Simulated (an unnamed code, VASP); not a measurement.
Tl2Br in VASP and in the unnamed code

```
Tl Br
1.0
     5.59152    0.00000    0.00000
    -2.79576    4.84240    0.00000
     0.00000    0.00000    3.70903
Tl Br
2 1
Direct
  0.33333 0.66667 0.50000
  0.66667 0.33333 0.50000
  0.00000 0.00000 0.00000
```

Alike in both runs: functional PBE; k mesh 12 × 12 × 12; occupations gaussian, width 0.1 eV; no spin polarisation.

The unnamed code relaxed the structure, and its values are those at the end. VASP's run is a single point on that final structure, the one shown.

|  | VASP | unnamed code |
| --- | --- | --- |
| version | VASP 6.6.1 | unnamed code |
| potentials or method | VASP PAW PBE potentials, release 64 (Tl_d, Br) | scalar-relativistic, plane waves, PAW |
| plane-wave cutoff (eV) | 520 | 420 |
| valence electrons in the cell | 33 | 33 |

```csv
,VASP,unnamed code,unnamed code less VASP
gap on the k mesh at the Fermi level (eV),none,none,-
pressure (GPa),0.0,0.0,+0.04
```

A gap of «none» marks a metal or a gap that the smearing closes. With one functional, cell and mesh, what is left measures potentials, basis and numerics.

Neither program's run includes spin-orbit coupling.

Run times:

|  | VASP | unnamed code |
| --- | --- | --- |
| wall time | not given | 96 s |
| run on | 1 core | 1 thread |
| processor | Intel Xeon 6975P-C (Granite Rapids) | Arm Neoverse V1 |
| launch command | `mpirun -np 1 vasp_std > vasp.out` | `dft run input.yaml --threads 1 --pin off --max-ram 2560MiB --backend cpu --events-out ev --progress --plain --runs-dir out` |

Each time is that of a single run on a host shared with other jobs, which can slow it. The unnamed code's time covers its whole relaxation, of 5 steps. The unnamed code was a development build. These times show the scale of the cost.
